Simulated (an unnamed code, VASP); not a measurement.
Two plane-wave programs on HfO2

The input INCAR:

```
SYSTEM = HfO2
PREC     = Accurate       ! precision mode
ENCUT    = 520            ! plane-wave cutoff, eV
EDIFF    = 1E-6           ! SCF threshold, eV
ISMEAR   = 0              ! smearing method
SIGMA    = 0.05           ! smearing width, eV
LREAL    = .False.        ! projectors in reciprocal space
LASPH    = .True.         ! aspherical terms in the spheres
NELM     = 120            ! most SCF steps
ALGO     = Normal         ! electronic algorithm
ISIF     = 2              ! what is computed and relaxed
LWAVE    = .False.        ! write WAVECAR
LCHARG   = .True.         ! write CHGCAR
LDIPOL   = .True.       
IDIPOL   = 3            
DIPOL    = 0.5 0.5 0.256
GGA      = PE             ! functional
IVDW     = 12             ! dispersion correction
LELF     = .True.         ! ELF
LVHAR    = .True.       
LVACPOTAV= .True.       
NBANDS   = 18             ! bands
GGA_COMPAT= .False.      
NELMDL   = -8
```

KPOINTS

```
regular mesh
0
Gamma
  9 9 1
  0 0 0
```

Contents of POSCAR:

```
HfO2
1.0
    3.1091090363      0.0000000000      0.0000000000
   -1.5545545182      2.6925674086      0.0000000000
    0.0000000000      0.0000000000     22.1636677760
Hf O
1 2
Direct
    0.0000000000      0.0000000000      0.2556398608
    0.3333333333      0.6666666667      0.3082447344
    0.3333333333      0.6666666667      0.2030349871
```

Input for the unnamed code:

```yaml
crystal:
  lattice:
    - [3.1091090363, 0.0, 0.0]
    - [-1.5545545182, 2.6925674086, 0.0]
    - [0.0, 0.0, 22.163667776]
  atoms:
    - { symbol: Hf, position: [0.0, 0.0, 0.2556398608] }
    - { symbol: O, position: [0.3333333333, 0.6666666667, 0.3082447344] }
    - { symbol: O, position: [0.3333333333, 0.6666666667, 0.2030349871] }
basis:
  ecutwfc: 420
kpoints:
  mp_grid: { grid: [9, 9, 1] }
hamiltonian:
  xc: pbe
  pseudopotentials: { kind: paw, paw: { folder: soft_1 } }
  dispersion: d3bj
scf:
  occupations: { method: gaussian, width: 0.05 }
output:
  forces: true
  eigenvalues: true
efield:
  axis: 3
  dipole_correction: true
  ramp_width: 0.04
```

Alike in both runs: task single point; functional PBE; dispersion D3(BJ); k mesh 9 × 9 × 1; occupations gaussian, width 0.05 eV; no spin polarisation.

```csv
,VASP,unnamed code
version,VASP 6.6.1,unnamed code
potentials or method,"VASP PAW PBE potentials, release 64 (Hf_pv, O), cutoff 520 eV","scalar-relativistic, plane waves, PAW"
valence electrons in the cell,22,38
```

The unnamed code gave:

| Quantity | Value |
| --- | --- |
| gap on the k mesh at the Fermi level (eV) | 2.12 |
| least direct gap on the mesh (eV) | 2.17 |
| rms of the force components (eV/Å) | 0.000 |

Question: Which values does VASP return?

Answer: gap on the k mesh at the Fermi level (eV): 2.09; least direct gap on the mesh (eV): 2.13; rms of the force components (eV/Å): 0.074.

Atom by atom the forces differ by 0.074 eV/Å (rms over components). VASP's potentials hold 22 valence electrons a cell and the unnamed code's 38, so a difference there can come from the potentials and not from the codes.

Spin-orbit coupling is off throughout.

Run times:

|  | unnamed code | VASP |
| --- | --- | --- |
| wall time | 13 s | not given |
| run on | 1 thread | 1 core |
| processor | Arm Neoverse N1 | Intel Xeon Platinum 8259CL (Skylake/Cascade Lake) |
| launch command | `dft run input.yaml --threads 1 --pin off --max-ram 3072MiB --backend cpu --events-out ev --progress --plain --runs-dir out` | `mpirun -np 1 vasp_std > vasp.out` |

Each run was timed once on a shared host, so it is rough. A time includes anything else that the run computed. The unnamed code was a development build. These times show the scale of the cost.
